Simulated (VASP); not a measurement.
Input of a VASP 6.6.1 run:

The input INCAR:

```
SYSTEM = BaO
ALGO = Normal
EDIFF = 1E-8
ENCUT = 1000
GGA = PE
GGA_COMPAT = .FALSE.
ISIF = 2
ISMEAR = -1
LASPH = .TRUE.
LCHARG = .FALSE.
LEFG = .TRUE.
LREAL = .FALSE.
LWAVE = .FALSE.
NBANDS = 15
NELM = 120
PREC = Accurate
SIGMA = 0.02
```

The input KPOINTS:

```
k-points
0
G
  8 8 8
  0 0 0
```

The input POSCAR:

```
BaO
1.0
    0.0000000000      2.7222203229      2.7222203229
    2.7222203229      0.0000000000      2.7222203229
    2.7222203229      2.7222203229      0.0000000000
Ba O
1 1
Direct
    0.0000000000      0.0000000000      0.0000000000
    0.5000000000      0.5000000000      0.5000000000
```

Potentials or basis: VASP PAW PBE potentials, release 64 (Ba_sv, O_h).

Run with:

```console
$ cat potpaw_PBE.64/Ba_sv/POTCAR potpaw_PBE.64/O_h/POTCAR > POTCAR
$ mpirun -np 1 vasp_std > vasp.out
```

**Question.** Estimate the band gap on the k mesh.

**Answer.** 1.78 eV.

**Question.** Predict the pressure.

**Answer.** 7.9 GPa.

Caveat: the cell stands under pressure; spin-orbit coupling is left out, which moves the levels of the heavy elements. A k mesh can miss the band edges.

Timing: the VASP run behind this (2 atoms in its input) took 58 s on one MPI rank of Intel Xeon Platinum 8259CL (Skylake/Cascade Lake). The host was shared, so the time is rough.
